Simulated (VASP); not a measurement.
Write the native input for VASP 6.6.1 that does the following.

```
Task                   : relaxation of cell and atoms
Functional             : PBE
Potentials or basis    : VASP PAW PBE potentials, release 64 (Si, S)
Cutoff                 : 500 eV
k mesh                 : 4 × 4 × 4
Occupations            : gaussian, width 0.1 eV
Spin                   : no spin polarisation
Dipole correction      : no
Further INCAR settings : ALGO = Normal; EDIFF = 1e-07; IBRION = 2; EDIFFG = -0.04; NSW = 90; ISIF = 3
```

The structure of SiS3 lies in POSCAR:

```
SiS3
1.0
    0.0000000000      3.5454724986      3.5454724986
    3.5454724986      0.0000000000      3.5454724986
    3.5454724986      3.5454724986      0.0000000000
Si S
1 3
Direct
    0.0000000000      0.0000000000      0.0000000000
    0.5000000000      0.5000000000      0.5000000000
    0.2500000000      0.2500000000      0.2500000000
    0.7500000000      0.7500000000      0.7500000000
```

The input as run:

INCAR

```
  PREC = Accurate
  ENCUT = 500
  EDIFF = 1E-7
  ISMEAR = 0
  SIGMA = 0.1
  LREAL = False
  LASPH = True
  NELM = 120
  ALGO = Normal
  ISIF = 3
  LWAVE = False
  LCHARG = False
  GGA = PE
  IBRION = 2
  NSW = 90
  EDIFFG = -0.04
  GGA_COMPAT = False
  NELMIN = 4
```

KPOINTS

```
regular mesh
0
Gamma
  4 4 4
```

Potentials or basis: VASP PAW PBE potentials, release 64 (Si, S).

The run is started by

```bash
$ cat potpaw_PBE.64/Si/POTCAR potpaw_PBE.64/S/POTCAR > POTCAR
$ mpirun -np 1 vasp_std > vasp.out
```

It gave:

```
Relaxed volume                         : 15.97 Å³/atom
Relaxed cell                           : a = 4.487 Å, b = 4.487 Å, c = 4.487 Å, α = 60.00°, β = 60.00°, γ = 60.00°
Space group after relaxing (to 0.05 Å) : Fm-3m (No. 225)
Energy gained by relaxing              : 316.2 meV/atom
Ionic steps                            : 4
Pressure after relaxing                : 0.1 GPa
Band gap on the k mesh                 : zero (band 11 reaches 8.12 eV, above the bottom of band 12 at 5.64 eV)
```

Caveat: the k points lie up to 0.43 Å⁻¹ apart in the final cell; the volume moved by over 15 % at a fixed basis, so the end points are rough.

It took 41 s on 1 thread of Intel(R) Xeon(R) 6975P-C (Granite Rapids), on a shared host, peak memory 0.22 GiB.
